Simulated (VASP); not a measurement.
Input of a VASP 6.6.1 run:

File INCAR:

```
  PREC = Accurate
  ENCUT = 520
  EDIFF = 1E-8
  ISMEAR = -1
  SIGMA = 0.05
  LREAL = F
  LASPH = T
  NELM = 60
  ALGO = Normal
  ISIF = 2
  LWAVE = F
  LCHARG = F
  GGA = PE
  LEFG = T
  NBANDS = 11
```

The input KPOINTS:

```
Automatic mesh
0
Gamma
  16 16 16
```

The input POSCAR:

```
MgO
1.0
    0.0000000000      2.1686333687      2.1686333687
    2.1686333687      0.0000000000      2.1686333687
    2.1686333687      2.1686333687      0.0000000000
Mg O
1 1
Direct
    0.0000000000      0.0000000000      0.0000000000
    0.5000000000      0.5000000000      0.5000000000
```

Potentials or basis: VASP PAW PBE potentials, release 64 (Mg, O).

Run with:

```sh
$ cat potpaw_PBE.64/Mg/POTCAR potpaw_PBE.64/O/POTCAR > POTCAR
$ mpirun -np 1 vasp_std > vasp.out
```

(1) What does it give for the pressure?

(2) What does it give for the band gap on the k mesh?

## Answers

(1) -8.4 GPa.

(2) 3.92 eV, direct.

Caveat: without QUAD_EFG the Cq values of the log hold for a quadrupole moment of 1 mb, not for the nuclei.

The VASP run behind this (2 atoms in its input) needed 19 s of wall time on one MPI rank of Intel Xeon 6975P-C. The host was shared with other jobs.
